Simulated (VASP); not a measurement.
# SiGe (P6_3mc) in VASP: a series of runs

SiGe is run at these levels: r2SCAN; tasks: single point.

Everything below comes from runs of VASP 6.6.1. Logs are shortened: lines on timing, memory, paths and dates and some standing lists are left out, and cuts for length are marked.

## 1. The cell of the first run

The structure is hexagonal, space group P6_3mc (No. 186). Conventional cell: a = 3.787 Å, b = 3.787 Å, c = 6.511 Å, α = 90.00°, β = 90.00°, γ = 120.00°. Si (site symmetry 3m) has 4 Ge at 2.35 to 2.40 Å within 3.1 Å. Within 3.1 Å of Ge (site symmetry 3m) lie 4 Si at 2.35 to 2.40 Å.

## 2. Single point, r2SCAN (biaxial strain in the a-b plane: -3.0 %, then relaxed in part)

The input, POSCAR:

```
SiGe
1.0
    3.7872463146      0.0000000000      0.0000000000
   -1.8936231573      3.2798515188      0.0000000000
    0.0000000000      0.0000000000      6.5105533958
Si Ge
2 2
Direct
    0.6666666667      0.3333333333      0.8718307062
    0.3333333333      0.6666666667      0.3718307062
    0.6666666667      0.3333333333      0.5031682938
    0.3333333333      0.6666666667      0.0031682938
```

The input, INCAR.step1:

```
PREC = Accurate
ENCUT = 520
ISMEAR = 0
SIGMA = 0.02
LREAL = F
LASPH = T
NELM = 80
NBANDS = 26
GGA = PE
ALGO = Normal
EDIFF = 1E-4
LWAVE = T
LCHARG = F
```

The input, INCAR.step2:

```
PREC = Accurate
ENCUT = 520
EDIFF = 1E-6
ISMEAR = 0
SIGMA = 0.02
LREAL = F
LASPH = T
NELM = 80
ALGO = Normal
ISIF = 2
LWAVE = F
LCHARG = F
METAGGA = R2SCAN
LMIXTAU = T
NBANDS = 26
ISTART = 1
```

The input, KPOINTS:

```
regular mesh
0
Gamma
  12 12 4
```

Potentials or basis: VASP PAW PBE potentials, release 64 (Si, Ge_d).

Command:

```console
> cat potpaw_PBE.64/Si/POTCAR potpaw_PBE.64/Ge_d/POTCAR > POTCAR
> cp INCAR.step1 INCAR
> mpirun -np 1 vasp_std > vasp.out
> cp INCAR.step2 INCAR
> mpirun -np 1 vasp_std > vasp.out
```

OUTCAR:

```text
PREC = Accurate
   ENCUT = 520
   EDIFF = 1E-6
   ISMEAR = 0
   LREAL = F
   LASPH = T
   NELM = 80
   ISIF = 2
   METAGGA = R2SCAN
   ISTART = 1

 ion  position               nearest neighbor table
   1  0.667  0.333  0.872-   4 2.35   4 2.35   4 2.35   3 2.40
   2  0.333  0.667  0.372-   3 2.35   3 2.35   3 2.35   4 2.40
   3  0.667  0.333  0.503-   2 2.35   2 2.35   2 2.35   1 2.40
   4  0.333  0.667  0.003-   1 2.35   1 2.35   1 2.35   2 2.40

  LATTYP: Found a hexagonal cell.
 ALAT       =     3.7872463146
 C/A-ratio  =     1.7190731352

  Lattice vectors:

 A1 = (   3.7872463146,   0.0000000000,   0.0000000000)
 A2 = (  -1.8936231573,   3.2798515188,   0.0000000000)
 A3 = (   0.0000000000,   0.0000000000,   6.5105533958)

Analysis of symmetry for initial positions (statically):
=====================================================================
 Subroutine PRICEL returns:
 Original cell was already a primitive cell.

 Routine SETGRP: Setting up the symmetry group for a
 hexagonal supercell.

 Subroutine GETGRP returns: Found 12 space group operations
 (whereof  6 operations were pure point group operations)
 out of a pool of 24 trial point group operations.

The static configuration has the point symmetry C_3v.
 The point group associated with its full space group is C_6v.

Analysis of symmetry for dynamics (positions and initial velocities):
=====================================================================
 Subroutine PRICEL returns:
 Original cell was already a primitive cell.

 Routine SETGRP: Setting up the symmetry group for a
 hexagonal supercell.

 Subroutine GETGRP returns: Found 12 space group operations
 (whereof  6 operations were pure point group operations)
 out of a pool of 24 trial point group operations.

The dynamic configuration has the point symmetry C_3v.
 The point group associated with its full space group is C_6v.

 Subroutine INISYM returns: Found 12 space group operations
 (whereof  6 operations are pure point group operations),
 and found     1 'primitive' translations

----------------------------------------------------------------------------------------

                                     Primitive cell

  volume of cell :      80.8715

  direct lattice vectors                    reciprocal lattice vectors
     3.787246315  0.000000000  0.000000000     0.264044088  0.152445925  0.000000000
    -1.893623157  3.279851519  0.000000000     0.000000000  0.304891851  0.000000000
     0.000000000  0.000000000  6.510553396     0.000000000  0.000000000  0.153596774

  length of vectors
     3.787246315  3.787246315  6.510553396     0.304891851  0.304891851  0.153596774

  position of ions in fractional coordinates (direct lattice)
     0.666666667  0.333333333  0.871830706
     0.333333333  0.666666667  0.371830706
     0.666666667  0.333333333  0.503168294
     0.333333333  0.666666667  0.003168294

  ion indices of the primitive-cell ions
   primitive index   ion index
                 1           1
                 2           2
                 3           3
                 4           4

----------------------------------------------------------------------------------------

 KPOINTS: regular mesh

Automatic generation of k-mesh.
 Grid dimensions read from file:
 generate k-points for:   12   12    4

 Generating k-lattice:

  Cartesian coordinates                     Fractional coordinates (reciprocal lattice)
     0.022003674  0.012703827  0.000000000     0.083333333  0.000000000  0.000000000
     0.000000000  0.025407654  0.000000000     0.000000000  0.083333333  0.000000000
     0.000000000  0.000000000  0.038399194     0.000000000  0.000000000  0.250000000

  Length of vectors
     0.025407654  0.025407654  0.038399194

  Shift w.r.t. Gamma in fractional coordinates (k-lattice)
     0.000000000  0.000000000  0.000000000

 Subroutine IBZKPT returns following result:
 ===========================================

 Found     57 irreducible k-points:

 Following reciprocal coordinates:
            Coordinates               Weight
  0.000000  0.000000  0.000000      1.000000
  0.083333  0.000000  0.000000      6.000000
  0.166667  0.000000  0.000000      6.000000
  0.250000 -0.000000  0.000000      6.000000
  0.333333  0.000000  0.000000      6.000000
  0.416667 -0.000000  0.000000      6.000000
[... 16 lines left out ...]
  0.250000 -0.000000  0.250000     12.000000
  0.333333  0.000000  0.250000     12.000000
 [... further k-points ...]
   k-points           NKPTS =     57   k-points in BZ     NKDIM =     57   number of bands    NBANDS=     26
   number of dos      NEDOS =    301   number of ions     NIONS =      4
   total plane-waves  NPLWV =  37632
   dimension x,y,z NGX =    28 NGY =   28 NGZ =   48
   dimension x,y,z NGXF=    56 NGYF=   56 NGZF=   96
   ions per type =               2   2
   NGX,Y,Z   is equivalent  to a cutoff of  12.29, 12.29, 12.26 a.u.
   NGXF,Y,Z  is equivalent  to a cutoff of  24.58, 24.58, 24.51 a.u.
 SYSTEM =  unknown system
   PREC   = accura    normal or accurate (medium, high low for compatibility)
   ISTART =      1    job   : 0-new  1-cont  2-samecut
   ICHARG =      0    charge: 1-file 2-atom 10-const
   ISPIN  =      1    spin polarized calculation?
   LNONCOLLINEAR =      F non collinear calculations
   LSORBIT =      F    spin-orbit coupling
   LASPH  =      T    aspherical Exc in radial PAW
   ENCUT  =  520.0 eV  38.22 Ry    6.18 a.u.   7.04  7.04 12.11*2*pi/ulx,y,z
   NELM   =     80;   NELMIN=  2; NELMDL=  0     # of ELM steps
   EDIFF  = 0.1E-05   stopping-criterion for ELM
   LREAL  =      F    real-space projection
   EDIFFG = 0.1E-04   stopping-criterion for IOM
   NSW    =      0    number of steps for IOM
   IBRION =     -1    ionic relax: 0-MD 1-quasi-New 2-CG
   NFREE  =      0    steps in history (QN), initial steepest desc. (CG)
   ISIF   =      2    stress and relaxation
   ISYM   =      2    0-nonsym 1-usesym 2-fastsym
   POTIM  = 0.5000    time-step for ionic-motion
   TEBEG  =    0.0;   TEEND  =   0.0 temperature during run
   PSTRESS=    0.0 pullay stress
   NELECT =      36.0000    total number of electrons
   NUPDOWN=      -1.0000    fix difference up-down
   EMIN   =  10.00;   EMAX   =-10.00  energy-range for DOS
   EFERMI =   0.00;   METHOD = LEGACY
   ISMEAR =     0;   SIGMA  =   0.02  broadening in eV -4-tet -1-fermi 0-gaus
   EFERMI_NEDOS =   21; number of points for ismear=-14 and -15
   IALGO  =     38    algorithm
   IMIX   =      4    mixing-type and parameters
     AMIX     =   0.40;   BMIX     =  1.00
     AMIX_MAG =   1.60;   BMIX_MAG =  1.00
  volume/ion in A,a.u.               =      20.22       136.44
  Fermi-wavevector in a.u.,A,eV,Ry     =   1.250001  2.362160 21.259146  1.562503
  Thomas-Fermi vector in A             =   2.384016
   LORBIT       =      0    0 simple, 1 ext, 2 COOP (PROOUT), +10 PAW based schemes
   METAGGA = R2SCAN    functional components
   LHFCALC =     F    Hartree Fock is set to
   AEXX    =    0.0000 exact exchange contribution
   IVDW    =     0    specifies the selected vdW correction
   LEPSILON=     F    determine dielectric tensor
   LRPA    =     F    only Hartree local field effects (RPA)
 non-spin polarized calculation
 Gauss-broadening in eV      SIGMA  =   0.02
  energy-cutoff  :      520.00
  volume of cell :       80.87
 maximum number of plane-waves:      2198
   NGX = 15   NGY = 15   NGZ = 25

 number of electron      36.0000015 magnetization

 Free energy of the ion-electron system (eV)
  ---------------------------------------------------
  ext. energy  EPLUGINS =         0.00000000
  ---------------------------------------------------
  free energy    TOTEN  =       -45.06550671 eV

  energy without entropy =      -45.06550671  energy(sigma->0) =      -45.06550671

 E-fermi :   6.2788     XC(G=0): -10.6227

 val. band max:        6.1567902568   @ k =   0.0000   0.0000   0.0000
 cond. band min:       6.7803856346   @ k =   0.3333   0.0000   0.2500
 fundamental gap:      0.6235953778
 Fermi energy:         6.2788343241

 k-point     1 :       0.0000    0.0000    0.0000
  band No.  band energies     occupation
      1     -19.2561      2.00000
      2     -19.2550      2.00000
      3     -19.2520      2.00000
      4     -19.2520      2.00000
      5     -19.2483      2.00000
      6     -19.2483      2.00000
[... 18 lines left out ...]
     25      10.7397      0.00000
     26      13.1569      0.00000

 k-point     2 :       0.0833    0.0000    0.0000
  band No.  band energies     occupation
      1     -19.2556      2.00000
      2     -19.2551      2.00000
      3     -19.2523      2.00000
      4     -19.2515      2.00000
      5     -19.2480      2.00000
      6     -19.2477      2.00000
[... 18 lines left out ...]
     25      11.1030      0.00000
     26      12.4911      0.00000

 k-point     3 :       0.1667    0.0000    0.0000
  band No.  band energies     occupation
      1     -19.2561      2.00000
      2     -19.2539      2.00000
      3     -19.2530      2.00000
      4     -19.2502      2.00000
      5     -19.2467      2.00000
      6     -19.2460      2.00000
[... 18 lines left out ...]
     25      12.0398      0.00000
     26      12.2221      0.00000

 k-point     4 :       0.2500   -0.0000    0.0000
  band No.  band energies     occupation
      1     -19.2577      2.00000
      2     -19.2540      2.00000
      3     -19.2517      2.00000
      4     -19.2487      2.00000
      5     -19.2447      2.00000
      6     -19.2438      2.00000
[... 18 lines left out ...]
     25      13.2224      0.00000
     26      13.2875      0.00000
[... 496 lines left out ...]
      1     -19.2562      2.00000
      2     -19.2552      2.00000
      3     -19.2511      2.00000
      4     -19.2496      2.00000
      5     -19.2473      2.00000
      6     -19.2466      2.00000
[... 18 lines left out ...]
     25      11.8280      0.00000
     26      12.4760      0.00000

 k-point    23 :       0.2500   -0.0000    0.2500
  band No.  band energies     occupation
      1     -19.2576      2.00000
      2     -19.2557      2.00000
      3     -19.2497      2.00000
      4     -19.2480      2.00000
      5     -19.2454      2.00000
      6     -19.2445      2.00000
[... 18 lines left out ...]
     25      12.7473      0.00000
     26      13.0103      0.00000

 k-point    24 :       0.3333    0.0000    0.2500
  band No.  band energies     occupation
      1     -19.2592      2.00000
      2     -19.2567      2.00000
      3     -19.2478      2.00000
      4     -19.2466      2.00000
      5     -19.2434      2.00000
      6     -19.2426      2.00000
[... 18 lines left out ...]
     25      13.8348      0.00000
     26      14.4102      0.00000

 [... further k-points ...]

------------------------ aborting loop because EDIFF is reached ----------------------------------------

  FORCE on cell =-STRESS in cart. coord.  units (eV):
  Direction    XX          YY          ZZ          XY          YZ          ZX
  --------------------------------------------------------------------------------------
  -------------------------------------------------------------------------------------
  Total        3.6683201      3.6683201     -0.0432544      0.0000000      0.0000000      0.0000000
  in kB       72.6745195     72.6745195     -0.8569299      0.0000000      0.0000000      0.0000000
  external PRESSURE =      48.1640364 kB  Pullay stress =       0.0000000 kB

 VOLUME and BASIS-vectors are now :
 -----------------------------------------------------------------------------
  energy-cutoff  :      520.00
  volume of cell :       80.87
      direct lattice vectors                 reciprocal lattice vectors
     3.787246315  0.000000000  0.000000000     0.264044088  0.152445925  0.000000000
    -1.893623157  3.279851519  0.000000000     0.000000000  0.304891851  0.000000000
     0.000000000  0.000000000  6.510553396     0.000000000  0.000000000  0.153596774

 POSITION                                       TOTAL-FORCE (eV/Angst)
 -----------------------------------------------------------------------------------
      1.89362      1.09328      5.67610         0.000000     -0.000000      0.001275
     -0.00000      2.18657      2.42082        -0.000000      0.000000      0.001275
      1.89362      1.09328      3.27590         0.000000     -0.000000     -0.001275
     -0.00000      2.18657      0.02063         0.000000      0.000000     -0.001275
 -----------------------------------------------------------------------------------
    total drift:                               -0.000000     -0.000000     -0.004272

  FREE ENERGIE OF THE ION-ELECTRON SYSTEM (eV)
  ---------------------------------------------------
  free  energy   TOTEN  =       -45.0655067136 eV

  energy  without entropy=      -45.0655067136  energy(sigma->0) =      -45.06550671
```

It took 3.5 min on 1 thread of Intel Xeon Platinum 8488C (Sapphire Rapids), shared host; peak memory 0.25 GiB.

What came out:

```
Free energy            : -45.0655 eV
Pressure               : 4.8 GPa
Band gap on the k mesh : 0.62 eV (least direct gap 1.34 eV)
```

Caveat: the cell differs from its parent crystal (biaxial strain in the a-b plane: -3.0 %, then relaxed in part); the stress differs along the axes, from -0 to 7 GPa; semilocal functionals underestimate gaps, and a narrow one can read as zero; the PAW data sets were made with another functional, which shifts forces and pressure a little.

## 3. Single point, r2SCAN (biaxial strain in the a-b plane: -3.0 %)

The input, POSCAR:

```
SiGe
1.0
    3.7872463146      0.0000000000      0.0000000000
   -1.8936231573      3.2798515188      0.0000000000
    0.0000000000      0.0000000000      6.5698458996
Si Ge
2 2
Direct
    0.6666666667      0.3333333333      0.8727782858
    0.3333333333      0.6666666667      0.3727782858
    0.6666666667      0.3333333333      0.5022207142
    0.3333333333      0.6666666667      0.0022207142
```

The input, INCAR.step1:

```
ALGO = Normal
EDIFF = 1E-4
ENCUT = 520
GGA = PE
ISMEAR = 0
LASPH = T
LCHARG = F
LREAL = F
LWAVE = T
NBANDS = 26
NELM = 60
PREC = Accurate
SIGMA = 0.02
```

The input, INCAR.step2:

```
ALGO = Normal
EDIFF = 1E-6
ENCUT = 520
ISIF = 2
ISMEAR = 0
ISTART = 1
LASPH = T
LCHARG = F
LMIXTAU = T
LREAL = F
LWAVE = F
METAGGA = R2SCAN
NBANDS = 26
NELM = 60
PREC = Accurate
SIGMA = 0.02
```

The input, KPOINTS:

```
k-points
0
Gamma
  12 12 4
```

Potentials or basis: VASP PAW PBE potentials, release 64 (Si, Ge_d).

Command:

```console
> cat potpaw_PBE.64/Si/POTCAR potpaw_PBE.64/Ge_d/POTCAR > POTCAR
> cp INCAR.step1 INCAR
> mpirun -np 1 vasp_std > vasp.out
> cp INCAR.step2 INCAR
> mpirun -np 1 vasp_std > vasp.out
```

It took 3.9 min on 1 thread of Intel Xeon Platinum 8488C (Sapphire Rapids), shared host; peak memory 0.26 GiB.

Results (log left out):

```yaml
Free_energy: -45.0565 eV
Pressure: 4.1 GPa
Largest_force: 0.233 eV/Å
Band_gap_on_the_k_mesh: 0.66 eV (least direct gap 1.32 eV)
```

Forces on the atoms (eV/Å):
```
Si   0.000  0.000 -0.233
Si   0.000  0.000 -0.233
Ge   0.000  0.000  0.233
Ge   0.000  0.000  0.233
```

Stress tensor (GPa, compression positive):
```
 7.37  0.00  0.00
 0.00  7.37  0.00
 0.00  0.00 -2.58
```

Levels at points of the mesh, in eV from the valence-band top:
| k point | band 15 | band 16 | band 17 | band 18 | band 19 | band 20 | band 21 | band 22 |
| --- | --- | --- | --- | --- | --- | --- | --- | --- |
| (0.00, 0.00, 0.00) | -1.52 | -0.69 | 0.00 | 0.00 | 1.32 | 1.43 | 2.39 | 2.39 |
| (0.50, 0.00, 0.00) | -5.20 | -3.35 | -3.35 | -1.78 | 0.77 | 2.28 | 3.21 | 3.63 |
| (0.00, 0.00, 0.50) | -0.92 | -0.92 | -0.91 | -0.91 | 2.12 | 2.12 | 3.43 | 3.43 |
| (0.50, 0.00, 0.50) | -3.10 | -3.10 | -2.71 | -2.71 | 0.75 | 0.75 | 1.92 | 1.92 |

Caveat: the cell differs from its parent crystal (biaxial strain in the a-b plane: -3.0 %); the stress differs along the axes, from -3 to 7 GPa; semilocal functionals underestimate gaps, and a narrow one can read as zero; the PAW data sets were made with another functional, which shifts forces and pressure a little.
